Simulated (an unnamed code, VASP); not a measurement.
Co in VASP and in the unnamed code

```
CELL_PARAMETERS angstrom
3.86678 0.00000 0.00000
-1.93339 3.34873 0.00000
0.00000 0.00000 2.36723
ATOMIC_POSITIONS crystal
Co 0.00000 0.00000 0.00000
Co 0.33333 0.66667 0.50000
Co 0.66667 0.33333 0.50000
```

Alike in both runs: task single point; functional LDA; k mesh 11 × 11 × 15; occupations fermi-dirac, width 0.1 eV; no spin polarisation.

|  | VASP | unnamed code |
| --- | --- | --- |
| version | VASP 6.6.1 | unnamed code |
| potentials or method | VASP PAW LDA potentials, release 64 (Co), cutoff 600 eV | plane waves (420 eV) with PAW, scalar-relativistic |
| valence electrons in the cell | 27 | 51 |

|  | VASP | unnamed code | unnamed code less VASP |
| --- | --- | --- | --- |
| pressure (GPa) | -11.1 | -10.6 | +0.56 |
| traceless stress, the component that is largest in VASP (GPa) | 0.73 | 0.74 | +0.009 |

LDA's correlation is that of Perdew and Zunger in VASP and of Perdew and Wang (1992) in the unnamed code. VASP's potentials hold 27 valence electrons a cell and the unnamed code's 51, so a difference there can come from the potentials and not from the codes.

Cost of the runs:

|  | VASP | unnamed code |
| --- | --- | --- |
| wall time | not given | 2.3 s |
| run on | 1 core | 2 threads |
| processor | Intel Xeon 6975P-C | Arm Neoverse V2 |
| launch command | `mpirun -np 1 vasp_std > vasp.out` | not recorded |

Each time is that of a single run on a host shared with other jobs, which can slow it. A time includes anything else that the run computed. The unnamed code was a development build. These times show the scale of the cost.
